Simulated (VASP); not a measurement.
**Ti: vibrations by perturbation theory with PBEsol**

The system is Ti.

```xyz
2
Lattice="2.8823 0.0000 0.0000 -1.4411 2.4961 0.0000 0.0000 0.0000 4.5725" Properties=species:S:1:pos:R:3 pbc="T T T"
Ti    0.0000    1.6641    1.1431
Ti    1.4411    0.8320    3.4294
```

```json
{
  "Program": "VASP 6.6.1",
  "Task": "vibrations by perturbation theory",
  "Functional": "PBEsol",
  "Potentials or basis": "VASP PAW PBE potentials, release 64 (Ti_sv)",
  "Cutoff": "520 eV",
  "k mesh": "18 × 18 × 10",
  "Occupations": "fermi-dirac, width 0.15 eV",
  "Spin": "no spin polarisation",
  "Dipole correction": "no",
  "Further INCAR settings": "ALGO = Normal; EDIFF = 1e-08; IBRION = 8; NSW = 1"
}
```

```
Highest phonon frequency at Γ : 220 cm⁻¹
```

Phonon frequencies in cm⁻¹ (negative: imaginary):
| q point | frequencies |
| --- | --- |
| (0.000, 0.000, 0.000) | 0 0 0 108 108 220 |

Wall time 18 min on 1 thread of Intel(R) Xeon(R) Platinum 8559C (Emerald Rapids), with other jobs on the host, peak memory 0.99 GiB.

Caveat: the cell stands under pressure or tension, which shifts response properties.
